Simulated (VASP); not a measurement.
# SiO2 (P4_2/mnm) in VASP: settings compared

Aim: see how the results for SiO2 move with the level of theory and the settings. Levels: PBEsol, PBE. Tasks: relaxation of cell and atoms.

Everything below comes from runs of VASP 6.6.1. Logs are shortened: lines on timing, memory, paths and dates and some standing lists are left out, and cuts for length are marked.

## Step 1: The cell of the first run

Symmetry: P4_2/mnm, No. 136, tetragonal system. Conventional cell: a = 4.237 Å, b = 4.237 Å, c = 2.690 Å, α = 90.00°, β = 90.00°, γ = 90.00°. Within 2.4 Å of Si (site symmetry mmm) lie 6 O at 1.77 to 1.84 Å. O (site symmetry m2m) has 3 Si at 1.77 to 1.84 Å and 1 O at 2.31 Å within 2.4 Å.

## Step 2: Relaxation of cell and atoms, PBEsol

Contents of INCAR:

```
SYSTEM = SiO2
PREC = Accurate
ENCUT = 600
EDIFF = 1E-6
ISMEAR = -1
SIGMA = 0.02
LREAL = .False.
LASPH = .True.
NELM = 100
ALGO = Normal
ISIF = 3
LWAVE = .False.
LCHARG = .False.
GGA = PS
IBRION = 2
NSW = 80
EDIFFG = -0.005
```

Contents of KPOINTS:

```
regular mesh
0
Gamma
  6 6 8
  0 0 0
```

Contents of POSCAR:

```
SiO2
1.0
    4.2365487980      0.0000000000      0.0000000000
    0.0000000000      4.2365487980      0.0000000000
    0.0000000000      0.0000000000      2.6903537129
Si O
2 4
Direct
    0.5000000000      0.5000000000      0.5000000000
    0.0000000000      0.0000000000      0.0000000000
    0.1929995018      0.8070004982      0.5000000000
    0.8070004982      0.1929995018      0.5000000000
    0.3070004982      0.3070004982      0.0000000000
    0.6929995018      0.6929995018      0.0000000000
```

Potentials or basis: VASP PAW PBE potentials, release 64 (Si, O).

On the command line:

```
> cat potpaw_PBE.64/Si/POTCAR potpaw_PBE.64/O/POTCAR > POTCAR
> mpirun -np 1 vasp_std > vasp.out
```

OUTCAR:

```text
SYSTEM = SiO2
   PREC = Accurate
   ENCUT = 600
   EDIFF = 1E-6
   ISMEAR = -1
   LREAL = .False.
   LASPH = .True.
   NELM = 100
   ISIF = 3
   GGA = PS
   IBRION = 2
   NSW = 80
   EDIFFG = -0.005

 ion  position               nearest neighbor table
   1  0.500  0.500  0.500-   5 1.77   6 1.77   5 1.77   6 1.77   3 1.84   4 1.84
   2  0.000  0.000  0.000-   3 1.77   4 1.77   3 1.77   4 1.77   5 1.84   6 1.84
   3  0.193  0.807  0.500-   2 1.77   2 1.77   1 1.84
   4  0.807  0.193  0.500-   2 1.77   2 1.77   1 1.84
   5  0.307  0.307  0.000-   1 1.77   1 1.77   2 1.84
   6  0.693  0.693  0.000-   1 1.77   1 1.77   2 1.84

  LATTYP: Found a simple tetragonal cell.
 ALAT       =     4.2365487980
 C/A-ratio  =     0.6350342794

  Lattice vectors:

 A1 = (   4.2365487980,   0.0000000000,   0.0000000000)
 A2 = (   0.0000000000,   4.2365487980,   0.0000000000)
 A3 = (   0.0000000000,   0.0000000000,   2.6903537129)

Analysis of symmetry for initial positions (statically):
=====================================================================
 Subroutine PRICEL returns:
 Original cell was already a primitive cell.

 Routine SETGRP: Setting up the symmetry group for a
 simple tetragonal supercell.

 Subroutine GETGRP returns: Found 16 space group operations
 (whereof  8 operations were pure point group operations)
 out of a pool of 16 trial point group operations.

The static configuration has the point symmetry D_2h.
 The point group associated with its full space group is D_4h.

Analysis of symmetry for dynamics (positions and initial velocities):
=====================================================================
 Subroutine PRICEL returns:
 Original cell was already a primitive cell.

 Routine SETGRP: Setting up the symmetry group for a
 simple tetragonal supercell.

 Subroutine GETGRP returns: Found 16 space group operations
 (whereof  8 operations were pure point group operations)
 out of a pool of 16 trial point group operations.

The dynamic configuration has the point symmetry D_2h.
 The point group associated with its full space group is D_4h.

 Subroutine INISYM returns: Found 16 space group operations
 (whereof  8 operations are pure point group operations),
 and found     1 'primitive' translations

----------------------------------------------------------------------------------------

                                     Primitive cell

  volume of cell :      48.2874

  direct lattice vectors                    reciprocal lattice vectors
     4.236548798  0.000000000  0.000000000     0.236041185  0.000000000  0.000000000
     0.000000000  4.236548798  0.000000000     0.000000000  0.236041185  0.000000000
     0.000000000  0.000000000  2.690353713     0.000000000  0.000000000  0.371698337

  length of vectors
     4.236548798  4.236548798  2.690353713     0.236041185  0.236041185  0.371698337

  position of ions in fractional coordinates (direct lattice)
     0.500000000  0.500000000  0.500000000
     0.000000000  0.000000000  0.000000000
     0.192999502  0.807000498  0.500000000
     0.807000498  0.192999502  0.500000000
     0.307000498  0.307000498  0.000000000
     0.692999502  0.692999502  0.000000000

  ion indices of the primitive-cell ions
   primitive index   ion index
                 1           1
                 2           2
                 3           3
                 4           4
                 5           5
                 6           6

----------------------------------------------------------------------------------------

 KPOINTS: regular mesh

Automatic generation of k-mesh.
 Grid dimensions read from file:
 generate k-points for:    6    6    8

 Generating k-lattice:

  Cartesian coordinates                     Fractional coordinates (reciprocal lattice)
     0.039340198  0.000000000  0.000000000     0.166666667  0.000000000  0.000000000
     0.000000000  0.039340198  0.000000000     0.000000000  0.166666667  0.000000000
     0.000000000  0.000000000  0.046462292     0.000000000  0.000000000  0.125000000

  Length of vectors
     0.039340198  0.039340198  0.046462292

  Shift w.r.t. Gamma in fractional coordinates (k-lattice)
     0.000000000  0.000000000  0.000000000

 Subroutine IBZKPT returns following result:
 ===========================================

 Found     50 irreducible k-points:

 Following reciprocal coordinates:
            Coordinates               Weight
  0.000000  0.000000  0.000000      1.000000
  0.166667  0.000000  0.000000      4.000000
  0.333333  0.000000  0.000000      4.000000
  0.500000  0.000000  0.000000      2.000000
  0.166667  0.166667  0.000000      4.000000
  0.333333  0.166667  0.000000      8.000000
[... 16 lines left out ...]
  0.333333  0.000000  0.250000      8.000000
  0.500000  0.000000  0.250000      4.000000
 [... further k-points ...]
   k-points           NKPTS =     50   k-points in BZ     NKDIM =     50   number of bands    NBANDS=     20
   number of dos      NEDOS =    301   number of ions     NIONS =      6
   total plane-waves  NPLWV =  31104
   dimension x,y,z NGX =    36 NGY =   36 NGZ =   24
   dimension x,y,z NGXF=    72 NGYF=   72 NGZF=   48
   ions per type =               2   4
   NGX,Y,Z   is equivalent  to a cutoff of  14.13, 14.13, 14.83 a.u.
   NGXF,Y,Z  is equivalent  to a cutoff of  28.25, 28.25, 29.66 a.u.
 SYSTEM =  SiO2
   PREC   = accura    normal or accurate (medium, high low for compatibility)
   ISTART =      0    job   : 0-new  1-cont  2-samecut
   ICHARG =      2    charge: 1-file 2-atom 10-const
   ISPIN  =      1    spin polarized calculation?
   LNONCOLLINEAR =      F non collinear calculations
   LSORBIT =      F    spin-orbit coupling
   LASPH  =      T    aspherical Exc in radial PAW
   ENCUT  =  600.0 eV  44.10 Ry    6.64 a.u.   8.46  8.46  5.37*2*pi/ulx,y,z
   NELM   =    100;   NELMIN=  2; NELMDL= -5     # of ELM steps
   EDIFF  = 0.1E-05   stopping-criterion for ELM
   LREAL  =      F    real-space projection
   EDIFFG = -.5E-02   stopping-criterion for IOM
   NSW    =     80    number of steps for IOM
   IBRION =      2    ionic relax: 0-MD 1-quasi-New 2-CG
   NFREE  =      1    steps in history (QN), initial steepest desc. (CG)
   ISIF   =      3    stress and relaxation
   ISYM   =      2    0-nonsym 1-usesym 2-fastsym
   POTIM  = 0.5000    time-step for ionic-motion
   TEBEG  =    0.0;   TEEND  =   0.0 temperature during run
   PSTRESS=    0.0 pullay stress
   NELECT =      32.0000    total number of electrons
   NUPDOWN=      -1.0000    fix difference up-down
   EMIN   =  10.00;   EMAX   =-10.00  energy-range for DOS
   EFERMI =   0.00;   METHOD = LEGACY
   ISMEAR =    -1;   SIGMA  =   0.02  broadening in eV -4-tet -1-fermi 0-gaus
   EFERMI_NEDOS =   21; number of points for ismear=-14 and -15
   IALGO  =     38    algorithm
   IMIX   =      4    mixing-type and parameters
     AMIX     =   0.40;   BMIX     =  1.00
     AMIX_MAG =   1.60;   BMIX_MAG =  1.00
  volume/ion in A,a.u.               =       8.05        54.31
  Fermi-wavevector in a.u.,A,eV,Ry     =   1.427294  2.697195 27.717370  2.037169
  Thomas-Fermi vector in A             =   2.547479
   LORBIT       =      0    0 simple, 1 ext, 2 COOP (PROOUT), +10 PAW based schemes
   GGA     = PS    functional components
   LHFCALC =     F    Hartree Fock is set to
   AEXX    =    0.0000 exact exchange contribution
   IVDW    =     0    specifies the selected vdW correction
   LEPSILON=     F    determine dielectric tensor
   LRPA    =     F    only Hartree local field effects (RPA)
 conjugate gradient relaxation of ions
 non-spin polarized calculation
  energy-cutoff  :      600.00
  volume of cell :       48.29
 maximum number of plane-waves:      1634
 NGX is ok and might be reduce to    36

--------------------------------------- Ionic step        1  -------------------------------------------

 number of electron      32.0000007 magnetization

 Free energy of the ion-electron system (eV)
  ---------------------------------------------------
  ext. energy  EPLUGINS =         0.00000000
  ---------------------------------------------------
  free energy    TOTEN  =       -48.97893546 eV

  energy without entropy =      -48.97893546  energy(sigma->0) =      -48.97893546

------------------------ aborting loop because EDIFF is reached ----------------------------------------

  FORCE on cell =-STRESS in cart. coord.  units (eV):
  Direction    XX          YY          ZZ          XY          YZ          ZX
  --------------------------------------------------------------------------------------
  -------------------------------------------------------------------------------------
  Total       -1.9878052     -1.9878052     -1.7296695     -0.0000000      0.0000000      0.0000000
  in kB      -65.9554373    -65.9554373    -57.3904866     -0.0000000      0.0000000      0.0000000
  external PRESSURE =     -63.1004538 kB  Pullay stress =       0.0000000 kB
[... 225 lines left out ...]
  energy  without entropy=      -49.0031312376  energy(sigma->0) =      -49.00313124

--------------------------------------- Ionic step        7  -------------------------------------------

 number of electron      32.0000001 magnetization

 Free energy of the ion-electron system (eV)
  ---------------------------------------------------
  ext. energy  EPLUGINS =         0.00000000
  ---------------------------------------------------
  free energy    TOTEN  =       -49.00314426 eV

  energy without entropy =      -49.00314426  energy(sigma->0) =      -49.00314426

 E-fermi :   8.4548     XC(G=0): -12.4669

 val. band max:        8.0056133251   @ k =   0.0000   0.0000   0.0000
 cond. band min:      13.3448775497   @ k =   0.0000   0.0000   0.0000
 fundamental gap:      5.3392642246
 Fermi energy:         8.4548221088

 k-point     1 :       0.0000    0.0000    0.0000
  band No.  band energies     occupation
      1     -14.4391      2.00000
      2     -10.8108      2.00000
      3     -10.8108      2.00000
      4     -10.5634      2.00000
      5      -2.8748      2.00000
      6       1.5752      2.00000
[... 12 lines left out ...]
     19      16.2123      0.00000
[... 513 lines left out ...]
      4     -10.1494      2.00000
      5      -0.7169      2.00000
      6      -0.7169      2.00000
[... 12 lines left out ...]
     19      18.3251      0.00000
     20      18.3251      0.00000

 [... further k-points ...]

------------------------ aborting loop because EDIFF is reached ----------------------------------------

  FORCE on cell =-STRESS in cart. coord.  units (eV):
  Direction    XX          YY          ZZ          XY          YZ          ZX
  --------------------------------------------------------------------------------------
  -------------------------------------------------------------------------------------
  Total       -0.0089820     -0.0089820     -0.0082398      0.0000000      0.0000000      0.0000000
  in kB       -0.3052807     -0.3052807     -0.2800536      0.0000000      0.0000000      0.0000000
  external PRESSURE =      -0.2968717 kB  Pullay stress =       0.0000000 kB
[... 21 lines left out ...]
  FREE ENERGIE OF THE ION-ELECTRON SYSTEM (eV)
  ---------------------------------------------------
  free  energy   TOTEN  =       -49.0031442590 eV

  energy  without entropy=      -49.0031442590  energy(sigma->0) =      -49.00314426

 reached required accuracy - stopping structural energy minimisation
```

Run time: 63 s. Hardware: 1 thread of Intel Xeon 6975P-C (Granite Rapids), shared host; peak memory 0.2 GiB.

What came out:

```yaml
Free_energy: -49.0031 eV
Relaxed_volume: 7.86 Å³/atom
Relaxed_cell: a = 4.192 Å, b = 4.192 Å, c = 2.683 Å, α = 90.00°, β = 90.00°, γ = 90.00°
Space_group_after_relaxing_to_0.1_Å: P4_2/mnm (No. 136)
Energy_gained_by_relaxing: 4.0 meV/atom
Ionic_steps: 7
Pressure_after_relaxing: 0.0 GPa
Band_gap_on_the_k_mesh: 5.34 eV
```

Step by step:
```
step  energy change (eV)  largest force (eV/Å)  pressure (GPa)  volume (Å³)
   1              0.0000                0.0088           -6.31        48.29
   2              0.0082                0.3485            8.30        46.11
   3             -0.0206                0.1618            0.06        47.27
   4             -0.0240                0.0180            0.07        47.14
   5             -0.0240                0.0277            0.07        47.13
   6             -0.0242                0.0065           -0.06        47.14
   7             -0.0242                0.0003           -0.03        47.14
```

Final structure:
```cif
data_structure
_symmetry_space_group_name_H-M 'P 1'
_symmetry_Int_Tables_number 1
_cell_length_a 4.1919
_cell_length_b 4.1919
_cell_length_c 2.6826
_cell_angle_alpha 90.000
_cell_angle_beta 90.000
_cell_angle_gamma 90.000
_cell_volume 47.14
loop_
_atom_site_label
_atom_site_type_symbol
_atom_site_fract_x
_atom_site_fract_y
_atom_site_fract_z
_atom_site_occupancy
Si1 Si 0.50000 0.50000 0.50000 1
Si2 Si 0.00000 0.00000 0.00000 1
O1 O 0.19418 0.80582 0.50000 1
O2 O 0.80582 0.19418 0.50000 1
O3 O 0.30582 0.30582 0.00000 1
O4 O 0.69418 0.69418 0.00000 1
```

Caveat: the PAW data sets were made with another functional, which shifts forces and pressure a little. A k mesh can miss the band edges.

## Step 3: Relaxation of cell and atoms, PBE

This run uses another cell than the first one, of 9.56 Å³/atom.

Contents of INCAR:

```
SYSTEM = SiO2
PREC     = Accurate       ! precision mode
ENCUT    = 600            ! plane-wave cutoff, eV
EDIFF    = 1E-6           ! SCF threshold, eV
ISMEAR   = -1             ! smearing method
SIGMA    = 0.02           ! smearing width, eV
LREAL    = .FALSE.        ! projectors in reciprocal space
LASPH    = .TRUE.         ! aspherical terms in the spheres
NELM     = 100            ! most SCF steps
ALGO     = Normal         ! electronic algorithm
ISIF     = 3              ! what is computed and relaxed
LWAVE    = .FALSE.        ! write WAVECAR
LCHARG   = .FALSE.        ! write CHGCAR
GGA      = PE             ! functional
IBRION   = 2              ! ionic algorithm
NSW      = 80             ! ionic steps
EDIFFG   = -0.005         ! ionic threshold
```

Contents of KPOINTS:

```
Automatic mesh
0
G
  6 6 8
  0 0 0
```

Contents of POSCAR:

```
SiO2
1.0
    4.4009592100      0.0000000000      0.0000000000
    0.0000000000      4.4009592100      0.0000000000
    0.0000000000      0.0000000000      2.9625634200
Si O
2 4
Direct
    0.5000000000      0.5000000000      0.5000000000
    0.0000000000      0.0000000000      0.0000000000
    0.1940277000      0.8059723000      0.5000000000
    0.8059723000      0.1940277000      0.5000000000
    0.3059723000      0.3059723000      0.0000000000
    0.6940277000      0.6940277000      0.0000000000
```

Potentials or basis: VASP PAW PBE potentials, release 64 (Si, O).

On the command line:

```
> cat potpaw_PBE.64/Si/POTCAR potpaw_PBE.64/O/POTCAR > POTCAR
> mpirun -np 1 vasp_std > vasp.out
```

OUTCAR:

```text
SYSTEM = SiO2
   PREC = Accurate
   ENCUT = 600
   EDIFF = 1E-6
   ISMEAR = -1
   LREAL = .FALSE.
   LASPH = .TRUE.
   NELM = 100
   ISIF = 3
   GGA = PE
   IBRION = 2
   NSW = 80
   EDIFFG = -0.005

 ion  position               nearest neighbor table
   1  0.500  0.500  0.500-   3 1.90   4 1.90   5 1.91   6 1.91   5 1.91   6 1.91
   2  0.000  0.000  0.000-   5 1.90   6 1.90   3 1.91   4 1.91   3 1.91   4 1.91
   3  0.194  0.806  0.500-   1 1.90   2 1.91   2 1.91
   4  0.806  0.194  0.500-   1 1.90   2 1.91   2 1.91
   5  0.306  0.306  0.000-   2 1.90   1 1.91   1 1.91
   6  0.694  0.694  0.000-   2 1.90   1 1.91   1 1.91

  LATTYP: Found a simple tetragonal cell.
 ALAT       =     4.4009592100
 C/A-ratio  =     0.6731631171

  Lattice vectors:

 A1 = (   4.4009592100,   0.0000000000,   0.0000000000)
 A2 = (   0.0000000000,   4.4009592100,   0.0000000000)
[... 863 lines left out ...]

  energy  without entropy=      -46.3483670778  energy(sigma->0) =      -46.34836708

[... ionic steps 4 to 9 ...]

--------------------------------------- Ionic step       10  -------------------------------------------

 number of electron      32.0000006 magnetization

------------------------ aborting loop because EDIFF is reached ----------------------------------------
[... 75 lines left out ...]
--------------------------------------- Ionic step       12  -------------------------------------------

 number of electron      32.0000007 magnetization

 Free energy of the ion-electron system (eV)
  ---------------------------------------------------
  ext. energy  EPLUGINS =         0.00000000
  ---------------------------------------------------
  free energy    TOTEN  =       -46.36787234 eV

  energy without entropy =      -46.36787234  energy(sigma->0) =      -46.36787234

 E-fermi :   8.2227     XC(G=0): -12.0921

 val. band max:        7.7620183741   @ k =   0.0000   0.0000   0.0000
 cond. band min:      12.8053078739   @ k =   0.0000   0.0000   0.0000
 fundamental gap:      5.0432894998
 Fermi energy:         8.2227123873

 k-point     1 :       0.0000    0.0000    0.0000
  band No.  band energies     occupation
      1     -14.4657      2.00000
      2     -10.9965      2.00000
      3     -10.9965      2.00000
      4     -10.8181      2.00000
      5      -2.8748      2.00000
      6       1.5211      2.00000
[... 576 lines left out ...]
  FREE ENERGIE OF THE ION-ELECTRON SYSTEM (eV)
  ---------------------------------------------------
  free  energy   TOTEN  =       -46.3678723436 eV

  energy  without entropy=      -46.3678723436  energy(sigma->0) =      -46.36787234

 reached required accuracy - stopping structural energy minimisation
```

OSZICAR:

```text
N       E                     dE             d eps       ncg     rms          rms(c)
DAV:   1     0.180114236387E+03    0.18011E+03   -0.18983E+04  2000   0.169E+03
DAV:   2    -0.396953885464E+02   -0.21981E+03   -0.21102E+03  2768   0.324E+02
DAV:   3    -0.493402573074E+02   -0.96449E+01   -0.95964E+01  2392   0.733E+01
[... 90 lines left out ...]
       N       E                     dE             d eps       ncg     rms          rms(c)
DAV:   1    -0.463678878098E+02   -0.28995E-04   -0.25444E-03  2100   0.447E-01    0.305E-02
DAV:   2    -0.463678779158E+02    0.98939E-05   -0.27105E-05  2320   0.435E-02    0.171E-02
DAV:   3    -0.463678723943E+02    0.55215E-05   -0.53119E-06  2304   0.211E-02    0.180E-03
DAV:   4    -0.463678723436E+02    0.50771E-07   -0.39290E-07  1152   0.529E-03
  12 F= -.46367872E+02 E0= -.46367872E+02  d E =-.135992E-04
```

Run time: 1.8 min. Hardware: 1 thread of Intel Xeon 6975P-C (Granite Rapids), shared host; peak memory 0.21 GiB.

Results:

```yaml
Free_energy: -46.3679 eV
Relaxed_volume: 8.03 Å³/atom
Relaxed_cell: a = 4.230 Å, b = 4.230 Å, c = 2.693 Å, α = 90.00°, β = 90.00°, γ = 90.00°
Space_group_after_relaxing_to_0.1_Å: P4_2/mnm (No. 136)
Energy_gained_by_relaxing: 239.5 meV/atom
Ionic_steps: 12
Pressure_after_relaxing: 0.0 GPa
Band_gap_on_the_k_mesh: 5.04 eV
```

The path:
```csv
step,energy change (eV),largest force (eV/Å),pressure (GPa),volume (Å³)
1,0.0000,0.3848,-37.24,57.38
2,0.1611,2.0577,75.36,40.75
3,-1.4175,0.2456,-0.97,48.25
4,-1.4193,0.2769,0.49,48.03
5,-1.4191,0.3024,1.66,47.85
6,-1.4323,0.2346,0.65,47.97
7,-1.4352,0.0790,0.94,47.94
8,-1.4366,0.0428,-0.48,48.22
9,-1.4366,0.0437,-0.48,48.22
10,-1.4369,0.0333,0.21,48.16
11,-1.4369,0.0088,0.00,48.18
12,-1.4370,0.0018,0.02,48.18
```

Final structure:
```
Si O
1.0
     4.22974    0.00000    0.00000
     0.00000    4.22974    0.00000
     0.00000    0.00000    2.69291
Si O
2 4
Direct
  0.50000 0.50000 0.50000
  0.00000 0.00000 0.00000
  0.19329 0.80671 0.50000
  0.80671 0.19329 0.50000
  0.30671 0.30671 0.00000
  0.69329 0.69329 0.00000
```

Caveat: the volume moved by over 15 % at a fixed basis, so the end points are rough. A k mesh can miss the band edges.
